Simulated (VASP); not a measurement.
Crystal: Pt.

```
Pt
1.0
    -1.55706    1.55706    1.55706
     1.55706   -1.55706    1.55706
     1.55706    1.55706   -1.55706
Pt
1
Direct
  0.00000 0.00000 0.00000
```

This isn't the form of Pt at room conditions, which is fcc.

```yaml
Program: VASP 6.6.1
Task: relaxation of cell and atoms
Functional: PBE
Potentials_or_basis: VASP PAW PBE potentials, release 64 (Pt)
Cutoff: 500 eV
k_mesh: 8 × 8 × 8
Occupations: gaussian, width 0.1 eV
Spin: no spin polarisation
```

At the start: pressure 13.9 GPa; volume 15.10 Å³/atom.

Question: Where does the relaxation end?

Answer: Over 4 steps the energy falls by 33.2 meV/atom and the volume is 15.91 Å³/atom (+5.4 %); space group Im-3m (No. 229, to 0.1 Å) before and after.

The path:
```csv
step,energy change (eV),largest force (eV/Å),pressure (GPa),volume (Å³)
1,0.0000,0.0000,13.89,15.10
2,0.1406,0.0000,-21.51,18.15
3,-0.0331,0.0000,-0.59,15.95
4,-0.0332,0.0000,-0.06,15.91
```

Final structure:
```yaml
crystal:
  lattice:
    - [-1.58440, 1.58440, 1.58440]
    - [1.58440, -1.58440, 1.58440]
    - [1.58440, 1.58440, -1.58440]
  atoms:
    - { symbol: Pt, position: [0.00000, 0.00000, 0.00000] }
```

Run time: the PBE cell relaxation behind this needed 9.2 s (wall time) on one MPI rank of Intel Xeon (Emerald Rapids). The command was `mpirun -np 1 vasp_std > vasp.out`. The host was shared with other jobs.
